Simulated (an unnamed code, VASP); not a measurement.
# One calculation of Sr, two programs

POSCAR

```
Sr
1.0
    0.0000000000      3.0784322710      3.0784322710
    3.0784322710      0.0000000000      3.0784322710
    3.0784322710      3.0784322710      0.0000000000
Sr
1
Direct
    0.0000000000      0.0000000000      0.0000000000
```

The input INCAR.step1:

```
SYSTEM = Sr
ALGO = Normal
EDIFF = 1E-5
ENCUT = 550
GGA = PE
GGA_COMPAT = .FALSE.
ISMEAR = 0
LASPH = .TRUE.
LCHARG = .FALSE.
LREAL = .FALSE.
LWAVE = .TRUE.
NBANDS = 11
NELM = 120
PREC = Accurate
SIGMA = 0.05
```

The input INCAR.step2:

```
SYSTEM = Sr
ALGO = Normal
EDIFF = 1E-6
ENCUT = 550
GGA_COMPAT = .FALSE.
ISIF = 2
ISMEAR = 0
ISTART = 1
LASPH = .TRUE.
LCHARG = .TRUE.
LELF = .TRUE.
LMIXTAU = .TRUE.
LREAL = .FALSE.
LVHAR = .TRUE.
LWAVE = .FALSE.
METAGGA = R2SCAN
NBANDS = 11
NELM = 120
PREC = Accurate
SIGMA = 0.05
```

The input KPOINTS:

```
k-points
0
G
  10 10 10
  0 0 0
```

Input for the unnamed code:

```yaml
crystal:
  lattice:
    - [0.0, 3.078432271, 3.078432271]
    - [3.078432271, 0.0, 3.078432271]
    - [3.078432271, 3.078432271, 0.0]
  atoms:
    - { symbol: Sr, position: [0.0, 0.0, 0.0] }
basis:
  ecutwfc: 500
kpoints:
  mp_grid: { grid: [10, 10, 10] }
hamiltonian:
  xc: r2scan
scf:
  occupations: { method: gaussian, width: 0.05 }
output:
  forces: true
  stress: true
  eigenvalues: true
```

Alike in both runs: task single point; functional r2SCAN; k mesh 10 × 10 × 10; occupations gaussian, width 0.05 eV; no spin polarisation.

```csv
,VASP,unnamed code
version,VASP 6.6.1,unnamed code
potentials or method,"VASP PAW PBE potentials, release 64 (Sr_sv)","scalar-relativistic, plane waves, PAW"
plane-wave cutoff (eV),550,500
valence electrons in the cell,10,10
```

|  | VASP | unnamed code | unnamed code less VASP |
| --- | --- | --- | --- |
| gap on the k mesh at the Fermi level (eV) | none | none | - |
| pressure (GPa) | -0.3 | -0.3 | -0.01 |

VASP's potentials were made for PBE, not for r2SCAN. A gap of «none» marks a metal or a gap that the smearing closes. With one functional, cell and mesh, what is left measures potentials, basis and numerics.

Time and hardware:

- unnamed code: 9 s of wall time on 1 thread (processor not recorded), started by `dft run input.yaml --threads 1 --pin off --max-ram 1331MiB --backend cpu --events-out ev --progress --plain --runs-dir out`.

Each run was timed once on a shared host, so it is rough. A time includes anything else that the run computed. The unnamed code was a development build. These times show the scale of the cost.
